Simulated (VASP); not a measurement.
**Si16Ge (a cell with a defect): single point with PBE**

Si16Ge (a cell with a defect):

```
CELL_PARAMETERS angstrom
0.00000 5.43000 5.43000
5.43000 0.00000 5.43000
5.43000 5.43000 0.00000
ATOMIC_POSITIONS crystal
Si 0.00289 0.98819 0.00602
Si 0.12984 0.12030 0.12940
Si 0.99778 0.00043 0.50013
Si 0.12924 0.12091 0.62061
Si 0.00643 0.50275 0.00248
Si 0.12515 0.62500 0.12471
Si 0.00290 0.50630 0.48791
Si 0.12985 0.62970 0.61999
Si 0.50058 0.00148 0.99735
Si 0.62046 0.12030 0.12940
Si 0.50166 0.00043 0.50013
Si 0.62515 0.12499 0.62471
Si 0.48834 0.50275 0.00248
Si 0.62108 0.62907 0.12877
Si 0.50059 0.49763 0.50119
Si 0.62045 0.62970 0.61999
Ge 0.87518 0.37499 0.87466
```

```yaml
Program: VASP 6.6.1
Task: single point
Functional: PBE
Potentials_or_basis: VASP PAW PBE potentials, release 64 (Si, Ge_d)
Cutoff: 520 eV
k_mesh: 2 × 2 × 2
Occupations: gaussian, width 0.02 eV
Spin: no spin polarisation
```

```yaml
Pressure: 6.7 GPa
Largest_force: 0.029 eV/Å
Band_gap_on_the_k_mesh: zero (bands 39 and 40 overlap by 0.34 eV)
```

Forces on the atoms (eV/Å):
```
Si  -0.005 -0.006  0.006
Si   0.000  0.006  0.000
Si   0.021  0.014  0.014
Si   0.015  0.000  0.000
Si   0.003 -0.007 -0.006
Si   0.002  0.001 -0.001
Si  -0.006  0.004 -0.004
Si   0.000  0.001  0.005
Si  -0.021  0.014 -0.014
Si   0.000  0.000 -0.006
Si   0.021 -0.014 -0.014
Si   0.001  0.001 -0.001
Si   0.003  0.006  0.007
Si  -0.016  0.000  0.000
Si  -0.021 -0.014  0.014
Si   0.000 -0.005 -0.001
Ge   0.002  0.001 -0.001
```

Stress tensor (GPa, compression positive):
```
6.34 0.00 0.00
0.00 6.82 0.00
0.00 0.00 6.82
```

Levels at points of the mesh, in eV from the Fermi level:
| k point | band 36 | band 37 | band 38 | band 39 | band 40 | band 41 | band 42 | band 43 |
| --- | --- | --- | --- | --- | --- | --- | --- | --- |
| (0.00, 0.00, 0.00) | -0.84 | -0.81 | -0.81 | -0.28 | -0.28 | -0.25 | -0.03 | 0.03 |
| (0.50, 0.00, 0.00) | -1.54 | -1.49 | -1.49 | -0.34 | 0.49 | 0.52 | 0.85 | 0.86 |
| (0.00, 0.50, 0.00) | -1.54 | -1.49 | -1.49 | -0.34 | 0.49 | 0.52 | 0.85 | 0.86 |
| (0.00, 0.00, 0.50) | -1.54 | -1.49 | -1.49 | -0.34 | 0.49 | 0.52 | 0.85 | 0.86 |
| (0.50, 0.50, 0.00) | -2.10 | -1.91 | -1.32 | 0.04 | 0.78 | 1.01 | 1.02 | 1.06 |
| (0.00, 0.50, 0.50) | -2.08 | -1.96 | -1.34 | 0.06 | 0.78 | 1.01 | 1.01 | 1.05 |

Wall time 110 s on 1 thread of Intel(R) Xeon(R) 6975P-C (Granite Rapids) (shared host), peak memory 0.48 GiB.

Caveat: the k points lie up to 0.50 Å⁻¹ apart.
